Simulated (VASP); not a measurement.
Input of a VASP 6.6.1 run:

The input INCAR:

```
PREC = Accurate ; ENCUT = 500
EDIFF = 1E-6 ; ISMEAR = -1
SIGMA = 0.1 ; LREAL = F
LASPH = T ; NELM = 120
ALGO = Normal ; ISIF = 2
LWAVE = F ; LCHARG = F
GGA = CA ; NBANDS = 33
GGA_COMPAT = F
```

Contents of KPOINTS:

```
Automatic mesh
0
Gamma
  5 4 9
```

The input POSCAR:

```
Sb2Ru
1.0
    6.0553755547      0.0000000000      0.0000000000
    0.0000000000      6.7909051760      0.0000000000
    0.0000000000      0.0000000000      3.2345395854
Sb Ru
4 2
Direct
    0.1812000000      0.3590000000      0.0000000000
    0.8188000000      0.6410000000      0.0000000000
    0.6812000000      0.1410000000      0.5000000000
    0.3188000000      0.8590000000      0.5000000000
    0.0000000000      0.0000000000      0.0000000000
    0.5000000000      0.5000000000      0.5000000000
```

Potentials or basis: VASP PAW LDA potentials, release 64 (Sb, Ru_pv).

The run is started by

```sh
$ cat potpaw_LDA.64/Sb/POTCAR potpaw_LDA.64/Ru_pv/POTCAR > POTCAR
$ mpirun -np 1 vasp_std > vasp.out
```

**Question.** Estimate the band gap on the k mesh.

**Answer.** 0.24 eV (least direct gap 0.57 eV).

**Question.** Predict the pressure.

**Answer.** -8.5 GPa.

**Question.** Estimate the largest force.

**Answer.** 0.307 eV/Å.

Forces in eV/Å, atoms in the order of the input:
```
Sb   0.286 -0.113  0.000
Sb  -0.286  0.113  0.000
Sb   0.286  0.113  0.000
Sb  -0.286 -0.113  0.000
Ru   0.000  0.000  0.000
Ru   0.000  0.000  0.000
```

Caveat: the cell stands under tension; spin-orbit coupling is left out, which moves the levels of the heavy elements. A k mesh can miss the band edges.

Cost: the LDA single point behind this (6 atoms in its input) took 2.1 min on one MPI rank of Intel Xeon 8481C. The host was shared with other jobs, which can slow a run.
